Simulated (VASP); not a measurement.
# Si3Rh (Pm-3m) in VASP: single point with PBE

Aim: the single point of Si3Rh with PBE.

Everything below comes from runs of VASP 6.6.1. Logs are shortened: lines on timing, memory, paths and dates and some standing lists are left out, and cuts for length are marked.

### 1 The cell of the first run

It takes space group Pm-3m (No. 221, cubic). Conventional cell: a = 3.830 Å, b = 3.830 Å, c = 3.830 Å, α = 90.00°, β = 90.00°, γ = 90.00°. Within 3.6 Å of Si (site symmetry 4/mmm) lie 8 Si at 2.71 Å and 4 Rh at 2.71 Å. Rh (site symmetry m-3m) has 12 Si at 2.71 Å within 3.6 Å.

### 2 Single point, PBE

Contents of INCAR:

```
PREC     = Accurate       # precision mode
ENCUT    = 500            # plane-wave cutoff, eV
EDIFF    = 1E-6           # SCF threshold, eV
ISMEAR   = 0              # smearing method
SIGMA    = 0.1            # smearing width, eV
LREAL    = F              # projectors in reciprocal space
LASPH    = T              # aspherical terms in the spheres
NELM     = 120            # most SCF steps
ALGO     = Normal         # electronic algorithm
ISIF     = 2              # what is computed and relaxed
LWAVE    = F              # write WAVECAR
LCHARG   = F              # write CHGCAR
GGA      = PE             # functional
NBANDS   = 22             # bands
GGA_COMPAT= F
```

Contents of KPOINTS:

```
regular mesh
0
Gamma
  6 6 6
```

Contents of POSCAR:

```
Si3Rh
1.0
    3.8304308023      0.0000000000      0.0000000000
    0.0000000000      3.8304308023      0.0000000000
    0.0000000000      0.0000000000      3.8304308023
Si Rh
3 1
Direct
    0.0000000000      0.5000000000      0.5000000000
    0.5000000000      0.0000000000      0.5000000000
    0.5000000000      0.5000000000      0.0000000000
    0.0000000000      0.0000000000      0.0000000000
```

Potentials or basis: VASP PAW PBE potentials, release 64 (Si, Rh_pv).

Started as:

```console
cat potpaw_PBE.64/Si/POTCAR potpaw_PBE.64/Rh_pv/POTCAR > POTCAR
mpirun -np 1 vasp_std > vasp.out
```

OUTCAR:

```text
PREC = Accurate
   ENCUT = 500
   EDIFF = 1E-6
   ISMEAR = 0
   LREAL = F
   LASPH = T
   NELM = 120
   ISIF = 2
   GGA = PE

 ion  position               nearest neighbor table
   1  0.000  0.500  0.500-   2 2.71   3 2.71   4 2.71   3 2.71   4 2.71   2 2.71   4 2.71   4 2.71
                             2 2.71   3 2.71   3 2.71   2 2.71
   2  0.500  0.000  0.500-   1 2.71   3 2.71   4 2.71   3 2.71   4 2.71   1 2.71   3 2.71   3 2.71
                             1 2.71   4 2.71   4 2.71   1 2.71
   3  0.500  0.500  0.000-   1 2.71   2 2.71   4 2.71   1 2.71   2 2.71   2 2.71   4 2.71   2 2.71
                             1 2.71   4 2.71   1 2.71   4 2.71
   4  0.000  0.000  0.000-   1 2.71   2 2.71   3 2.71   1 2.71   2 2.71   1 2.71   3 2.71   1 2.71
                             2 2.71   3 2.71   2 2.71   3 2.71

  LATTYP: Found a simple cubic cell.
 ALAT       =     3.8304308023

  Lattice vectors:

 A1 = (   3.8304308023,   0.0000000000,   0.0000000000)
 A2 = (   0.0000000000,   3.8304308023,   0.0000000000)
 A3 = (   0.0000000000,   0.0000000000,   3.8304308023)

Analysis of symmetry for initial positions (statically):
=====================================================================
 Subroutine PRICEL returns:
 Original cell was already a primitive cell.

 Routine SETGRP: Setting up the symmetry group for a
 simple cubic supercell.

 Subroutine GETGRP returns: Found 48 space group operations
 (whereof 48 operations were pure point group operations)
 out of a pool of 48 trial point group operations.

The static configuration has the point symmetry O_h .

Analysis of symmetry for dynamics (positions and initial velocities):
=====================================================================
 Subroutine PRICEL returns:
 Original cell was already a primitive cell.

 Routine SETGRP: Setting up the symmetry group for a
 simple cubic supercell.

 Subroutine GETGRP returns: Found 48 space group operations
 (whereof 48 operations were pure point group operations)
 out of a pool of 48 trial point group operations.

The dynamic configuration has the point symmetry O_h .

 Subroutine INISYM returns: Found 48 space group operations
 (whereof 48 operations are pure point group operations),
 and found     1 'primitive' translations

----------------------------------------------------------------------------------------

                                     Primitive cell

  volume of cell :      56.2008

  direct lattice vectors                    reciprocal lattice vectors
[... 88 lines left out ...]
   EDIFFG = 0.1E-04   stopping-criterion for IOM
   NSW    =      0    number of steps for IOM
   IBRION =     -1    ionic relax: 0-MD 1-quasi-New 2-CG
   NFREE  =      0    steps in history (QN), initial steepest desc. (CG)
   ISIF   =      2    stress and relaxation
   ISYM   =      2    0-nonsym 1-usesym 2-fastsym
   POTIM  = 0.5000    time-step for ionic-motion
   TEBEG  =    0.0;   TEEND  =   0.0 temperature during run
   PSTRESS=    0.0 pullay stress
   NELECT =      27.0000    total number of electrons
   NUPDOWN=      -1.0000    fix difference up-down
   EMIN   =  10.00;   EMAX   =-10.00  energy-range for DOS
   EFERMI =   0.00;   METHOD = LEGACY
   ISMEAR =     0;   SIGMA  =   0.10  broadening in eV -4-tet -1-fermi 0-gaus
   EFERMI_NEDOS =   21; number of points for ismear=-14 and -15
   IALGO  =     38    algorithm
   IMIX   =      4    mixing-type and parameters
     AMIX     =   0.40;   BMIX     =  1.00
     AMIX_MAG =   1.60;   BMIX_MAG =  1.00
  volume/ion in A,a.u.               =      14.05        94.82
  Fermi-wavevector in a.u.,A,eV,Ry     =   1.282178  2.422966 22.367726  1.643982
  Thomas-Fermi vector in A             =   2.414505
   LORBIT       =      0    0 simple, 1 ext, 2 COOP (PROOUT), +10 PAW based schemes
   GGA     = PE    functional components
   LHFCALC =     F    Hartree Fock is set to
   AEXX    =    0.0000 exact exchange contribution
   IVDW    =     0    specifies the selected vdW correction
   LEPSILON=     F    determine dielectric tensor
   LRPA    =     F    only Hartree local field effects (RPA)
 non-spin polarized calculation
 Gauss-broadening in eV      SIGMA  =   0.10
  energy-cutoff  :      500.00
  volume of cell :       56.20
 maximum number of plane-waves:      1472
 NGX is ok and might be reduce to    28

 number of electron      27.0000010 magnetization

 Free energy of the ion-electron system (eV)
  ---------------------------------------------------
  ext. energy  EPLUGINS =         0.00000000
  ---------------------------------------------------
  free energy    TOTEN  =       -22.83512479 eV

  energy without entropy =      -22.81876365  energy(sigma->0) =      -22.82694422

 E-fermi :  10.9109     XC(G=0): -11.9353

 val. band max:       10.8486159487   @ k =   0.5000   0.1667   0.0000
 cond. band min:      10.9371490954   @ k =   0.3333   0.3333   0.0000
 fundamental gap:      0.0885331467
 Fermi energy:        10.9108545544

 k-point     1 :       0.0000    0.0000    0.0000
  band No.  band energies     occupation
      1     -35.5437      2.00000
      2     -35.5437      2.00000
      3     -35.5437      2.00000
      4      -2.8255      2.00000
      5       4.8846      2.00000
      6       4.8846      2.00000
[... 489 lines left out ...]
     21      19.7110      0.00000
     22      21.8532      0.00000

------------------------ aborting loop because EDIFF is reached ----------------------------------------

  FORCE on cell =-STRESS in cart. coord.  units (eV):
  Direction    XX          YY          ZZ          XY          YZ          ZX
  --------------------------------------------------------------------------------------
  -------------------------------------------------------------------------------------
  Total        0.2177712      0.2177712      0.2177712     -0.0000000     -0.0000000      0.0000000
  in kB        6.2082354      6.2082354      6.2082354     -0.0000000     -0.0000000      0.0000000
  external PRESSURE =       6.2082354 kB  Pullay stress =       0.0000000 kB

 VOLUME and BASIS-vectors are now :
 -----------------------------------------------------------------------------
  energy-cutoff  :      500.00
  volume of cell :       56.20
      direct lattice vectors                 reciprocal lattice vectors
     3.830430802  0.000000000  0.000000000     0.261067241  0.000000000  0.000000000
     0.000000000  3.830430802  0.000000000     0.000000000  0.261067241  0.000000000
     0.000000000  0.000000000  3.830430802     0.000000000  0.000000000  0.261067241

 POSITION                                       TOTAL-FORCE (eV/Angst)
 -----------------------------------------------------------------------------------
      0.00000      1.91522      1.91522         0.000000      0.000000      0.000000
      1.91522      0.00000      1.91522         0.000000      0.000000      0.000000
      1.91522      1.91522      0.00000         0.000000      0.000000      0.000000
      0.00000      0.00000      0.00000         0.000000      0.000000      0.000000
 -----------------------------------------------------------------------------------
    total drift:                               -0.000000     -0.000000     -0.000000

  FREE ENERGIE OF THE ION-ELECTRON SYSTEM (eV)
  ---------------------------------------------------
  free  energy   TOTEN  =       -22.8351247933 eV

  energy  without entropy=      -22.8187636500  energy(sigma->0) =      -22.82694422
```

OSZICAR:

```text
N       E                     dE             d eps       ncg     rms          rms(c)
DAV:   1     0.148523504154E+03    0.14852E+03   -0.13665E+04   936   0.109E+03
DAV:   2    -0.185699227755E+02   -0.16709E+03   -0.16092E+03  1006   0.279E+02
DAV:   3    -0.232738809113E+02   -0.47040E+01   -0.46420E+01  1106   0.444E+01
DAV:   4    -0.233167777079E+02   -0.42897E-01   -0.42883E-01  1018   0.481E+00
DAV:   5    -0.233173816577E+02   -0.60395E-03   -0.60394E-03  1092   0.564E-01    0.117E+01
DAV:   6    -0.234671346601E+02   -0.14975E+00   -0.83247E+00   976   0.195E+01    0.812E+00
DAV:   7    -0.228553393130E+02    0.61180E+00   -0.25070E+00   964   0.128E+01    0.405E+00
DAV:   8    -0.228405674504E+02    0.14772E-01   -0.11551E-01   988   0.161E+00    0.940E-01
DAV:   9    -0.228353498076E+02    0.52176E-02   -0.16663E-02  1012   0.902E-01    0.320E-01
DAV:  10    -0.228351281368E+02    0.22167E-03   -0.10811E-03  1020   0.186E-01    0.106E-01
DAV:  11    -0.228351254245E+02    0.27124E-05   -0.77481E-05  1036   0.556E-02    0.275E-02
DAV:  12    -0.228351247933E+02    0.63112E-06   -0.22826E-06   866   0.981E-03
   1 F= -.22835125E+02 E0= -.22826944E+02  d E =-.163611E-01
```

stdout:

```text
POSCAR found type information on POSCAR SiRh
 POSCAR found :  2 types and       4 ions
 scaLAPACK will be used
 LDA part: xc-table for (Slater+PW92), standard interpolation
 POSCAR, INCAR and KPOINTS ok, starting setup
 FFT: planning ... GRIDC
 FFT: planning ... GRID_SOFT
 FFT: planning ... GRID
 WAVECAR not read
 entering main loop
```

Run time: 16 s. Hardware: 1 thread of Intel Xeon (Emerald Rapids), shared host; peak memory 0.16 GiB.

Results:

* Free energy: -22.8351 eV
* Pressure: 0.6 GPa
* Band gap on the k mesh: zero (an odd number of electrons rules out a gap without spin polarisation)

Levels at points of the mesh, in eV from the Fermi level:
```csv
k point,band 11,band 12,band 13,band 14,band 15,band 16
"(0.00, 0.00, 0.00)",-2.83,-2.83,-0.25,0.43,0.43,3.20
"(0.50, 0.00, 0.00)",-2.14,-1.04,-1.04,-0.20,0.48,0.48
"(0.50, 0.50, 0.00)",-2.06,-1.92,-0.91,1.41,1.41,1.62
"(0.50, 0.50, 0.50)",-1.98,-1.98,-0.99,-0.39,-0.39,-0.39
```

Caveat: an odd number of electrons without spin polarisation forces a metal; a magnetic or distorted state may lie lower.

The gap in the log of VASP goes by the Fermi energy; the results here count the filled bands.